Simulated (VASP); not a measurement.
Here is a VASP 6.6.1 calculation.

POSCAR

```
Li2O
1.0
    0.0000000000      2.3130104653      2.3130104653
    2.3130104653      0.0000000000      2.3130104653
    2.3130104653      2.3130104653      0.0000000000
Li O
2 1
Direct
    0.7500000000      0.7500000000      0.7500000000
    0.2500000000      0.2500000000      0.2500000000
    0.0000000000      0.0000000000      0.0000000000
```

Contents of INCAR.step1:

```
SYSTEM = Li2O
  PREC = Accurate
  ENCUT = 650
  EDIFF = 1E-5
  ISMEAR = 0
  SIGMA = 0.02
  LREAL = .FALSE.
  LASPH = .TRUE.
  NELM = 120
  ALGO = Normal
  ISIF = 2
  LWAVE = .TRUE.
  LCHARG = .FALSE.
  GGA = PE
  NBANDS = 13
  GGA_COMPAT = .FALSE.
```

The input INCAR.step2:

```
SYSTEM = Li2O
  PREC = Accurate
  ENCUT = 650
  EDIFF = 1E-6
  ISMEAR = 0
  SIGMA = 0.02
  LREAL = .FALSE.
  LASPH = .TRUE.
  NELM = 120
  ALGO = Normal
  ISIF = 2
  LWAVE = .FALSE.
  LCHARG = .FALSE.
  GGA = PE
  LHFCALC = .TRUE.
  HFSCREEN = 0.2079
  PRECFOCK = Normal
  ISTART = 1
  NBANDS = 13
  GGA_COMPAT = .FALSE.
```

Contents of KPOINTS:

```
regular mesh
0
G
  6 6 6
  0 0 0
```

Potentials or basis: VASP PAW PBE potentials, release 64 (Li_sv, O).

Run with:

```bash
$ cat potpaw_PBE.64/Li_sv/POTCAR potpaw_PBE.64/O/POTCAR > POTCAR
$ cp INCAR.step1 INCAR
$ mpirun -np 1 vasp_std > vasp.out
$ cp INCAR.step2 INCAR
$ mpirun -np 1 vasp_std > vasp.out
```

Q: Predict the pressure.

A: -3.7 GPa.

Q: What does it give for the band gap on the k mesh?

A: 6.56 eV (least direct gap 6.87 eV).

Caveat: the cell stands under tension; the PAW data sets were made with another functional, which shifts forces and pressure a little. A k mesh can miss the band edges.

Timing: the HSE06 single point behind this (3 atoms in its input) needed 30 min (wall time) on one MPI rank of virtual AMD Turin. The host was shared with other jobs.
